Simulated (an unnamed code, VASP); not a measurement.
# Two plane-wave programs on TiCo3

INCAR

```
SYSTEM = TiCo3
PREC = Accurate
ENCUT = 600
EDIFF = 1E-7
ISMEAR = 0
SIGMA = 0.1
LREAL = .FALSE.
LASPH = .TRUE.
NELM = 200
ALGO = Normal
ISIF = 3
LWAVE = .FALSE.
LCHARG = .FALSE.
ISPIN = 2
MAGMOM = 0 3 3 3
LORBIT = 11
LMAXMIX = 4
GGA = PE
IBRION = 2
NSW = 90
EDIFFG = -0.04
GGA_COMPAT = .FALSE.
NELMIN = 4
```

KPOINTS

```
regular mesh
0
G
  6 6 4
  0 0 0
```

Contents of POSCAR:

```
TiCo3
1.0
    3.5777332500      0.0000000000      0.0000000000
    0.0000000000      3.5777332500      0.0000000000
    0.0000000000      0.0000000000      4.2946308000
Ti Co
1 3
Direct
    0.0000000000      0.0000000000      0.5000000000
    0.5000000000      0.5000000000      0.7626205700
    0.5000000000      0.5000000000      0.2373794300
    0.0000000000      0.0000000000      0.0000000000
```

Input for the unnamed code:

```yaml
crystal:
  lattice:
    - [3.57773325, 0.0, 0.0]
    - [0.0, 3.57773325, 0.0]
    - [0.0, 0.0, 4.2946308]
  atoms:
    - { symbol: Ti, position: [0.0, 0.0, 0.5] }
    - { symbol: Co, position: [0.5, 0.5, 0.76262057], spin: 3.0 }
    - { symbol: Co, position: [0.5, 0.5, 0.23737943], spin: 3.0 }
    - { symbol: Co, position: [0.0, 0.0, 0.0], spin: 3.0 }
basis:
  ecutwfc: 420
kpoints:
  mp_grid: { grid: [6, 6, 4] }
hamiltonian:
  xc: pbe
scf:
  occupations: { method: gaussian, width: 0.1 }
  lower_state_search: "off"
output:
  forces: true
  stress: true
  eigenvalues: true
  populations: true
magnetization:
  spin_polarized: true
relax:
  adjacent_minimum: "off"
  f_tol: 0.04
  max_steps: 70
  cell: { stress_tol: 0.4 }
```

Alike in both runs: task relaxation of cell and atoms; functional PBE; k mesh 6 × 6 × 4; occupations gaussian, width 0.1 eV; collinear spin.

|  | VASP | unnamed code |
| --- | --- | --- |
| version | VASP 6.6.1 | unnamed code |
| potentials or method | VASP PAW PBE potentials, release 64 (Ti_sv, Co) | scalar-relativistic, plane waves, PAW |
| plane-wave cutoff (eV) | 600 | 420 |
| valence electrons in the cell | 39 | 63 |

```csv
,VASP,unnamed code,unnamed code less VASP
"gap on the k mesh at the Fermi level, each at its own relaxed structure (eV)",none,none,-
net moment per atom (μB),0.85,0.86,+0.005
size of the moment on the site where the two differ most (μB),1.67,1.72,+0.046
relaxed volume (Å³/atom),12.04,12.08,+0.045
relaxed length of the cell vector where the two differ most in proportion (Å),5.290,5.299,+0.0097
```

Site moments also hang on the region over which each program counts them. A gap of «none» marks a metal or a gap that the smearing closes. VASP's potentials hold 39 valence electrons a cell and the unnamed code's 63, so a difference there can come from the potentials and not from the codes.

The k mesh is coarse, so the values compare programs but aren't converged.

Cost of the runs:

- unnamed code: 105 s of wall time on 1 thread of an Intel Xeon Platinum 8488C (Sapphire Rapids), started by `dft run input.yaml --threads 1 --pin off --max-ram 2560MiB --backend cpu --events-out ev --progress --plain --runs-dir out`.

Each time is that of a single run on a host shared with other jobs, which can slow it. The unnamed code's time covers its whole relaxation, of 12 steps. The unnamed code was a development build. These times show the scale of the cost.
